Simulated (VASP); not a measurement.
The system is KMgF3.

```
K Mg F
1.0
     4.05419    0.00000    0.00000
     0.00000    4.05419    0.00000
     0.00000    0.00000    4.05419
K Mg F
1 1 3
Direct
  0.50000 0.50000 0.50000
  0.00000 0.00000 0.00000
  0.50000 0.00000 0.00000
  0.00000 0.50000 0.00000
  0.00000 0.00000 0.50000
```

| Quantity | Value |
| --- | --- |
| Program | VASP 6.6.1 |
| Task | relaxation of cell and atoms |
| Functional | r2SCAN |
| Potentials or basis | VASP PAW PBE potentials, release 64 (K_sv, Mg, F) |
| Cutoff | 600 eV |
| k mesh | 6 × 6 × 6 |
| Occupations | fermi-dirac, width 0.02 eV |
| Spin | no spin polarisation |

At the start: pressure -4.5 GPa; volume 13.33 Å³/atom.

Problem. How do energy, volume and symmetry change on relaxing?

Solution. Over 3 steps the energy falls by 12.5 meV/atom and the volume is 12.49 Å³/atom (-6.3 %); space group Pm-3m (No. 221, to 0.1 Å) before and after.

The path:
```csv
step,energy change (eV),largest force (eV/Å),pressure (GPa),volume (Å³)
1,0.0000,0.0000,-4.50,66.64
2,-0.0609,0.0000,-0.81,63.09
3,-0.0625,0.0000,0.00,62.46
```

Final structure:
```
CELL_PARAMETERS angstrom
3.96762 0.00000 0.00000
0.00000 3.96762 0.00000
0.00000 0.00000 3.96762
ATOMIC_POSITIONS crystal
K 0.50000 0.50000 0.50000
Mg 0.00000 0.00000 0.00000
F 0.50000 0.00000 0.00000
F 0.00000 0.50000 0.00000
F 0.00000 0.00000 0.50000
```

Caveat: the PAW data sets were made with another functional, which shifts forces and pressure a little.

The r2SCAN cell relaxation behind this (5 atoms in its input) took 3.2 min of wall time on one MPI rank of Intel Xeon Platinum 8259CL (Skylake/Cascade Lake). Launch command: `mpirun -np 1 vasp_std > vasp.out`. The host was shared, so the time is rough.
